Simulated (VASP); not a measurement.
## Ga: electric field gradients with PBEsol

Crystal: Ga.

```
Ga
1.0
     2.77842    0.00000    0.00000
     0.00000    3.28161    0.00000
    -1.34343    0.00000    3.99027
Ga
2
Direct
  0.86540 0.25000 0.22983
  0.13460 0.75000 0.77017
```

```json
{
  "Program": "VASP 6.6.1",
  "Task": "electric field gradients",
  "Functional": "PBEsol",
  "Potentials or basis": "VASP PAW PBE potentials, release 64 (Ga_d)",
  "Cutoff": "520 eV",
  "k mesh": "15 × 12 × 10",
  "Occupations": "fermi-dirac, width 0.05 eV",
  "Spin": "no spin polarisation",
  "Dipole correction": "no",
  "Further INCAR settings": "ALGO = Normal; EDIFF = 1e-08; NBANDS = 20"
}
```

```json
{"Pressure": "-0.7 GPa", "Largest force": "0.051 eV/Å", "Band gap on the k mesh": "zero (bands 13 and 14 overlap by 8.42 eV)", "Largest electric field gradient by atom": "Ga +24.0 V/Å²"}
```

Forces on the atoms (eV/Å):
```
Ga  -0.007  0.000  0.050
Ga   0.007  0.000 -0.050
```

Stress tensor (GPa, compression positive):
```
-1.14  0.00 -0.41
 0.00 -0.54  0.00
-0.41  0.00 -0.53
```

Levels at points of the mesh, in eV from the Fermi level:
```csv
k point,band 11,band 12,band 13,band 14,band 15,band 16
"(0.00, 0.00, 0.00)",-11.45,-2.12,-1.50,1.77,5.56,9.14
"(0.00, 0.50, 0.00)",-7.87,-7.87,1.69,1.69,2.64,2.64
"(0.00, 0.00, 0.50)",-9.44,-8.55,3.98,5.04,6.12,6.36
"(0.00, 0.50, 0.50)",-6.06,-6.06,-4.43,-4.43,10.69,10.69
```

Electric field gradients, principal values (V/Å²):
```
atom   least   middle  greatest (by size)
1 Ga  -4.090  -19.934              24.024
2 Ga  -4.090  -19.934              24.024
```

Wall time 2.2 min on 1 thread of Intel(R) Xeon(R) Platinum 8488C (Sapphire Rapids), on a shared host, peak memory 0.39 GiB.

Caveat: without QUAD_EFG the Cq values of the log hold for a quadrupole moment of 1 mb, not for the nuclei; the PAW data sets were made with another functional, which shifts forces and pressure a little.
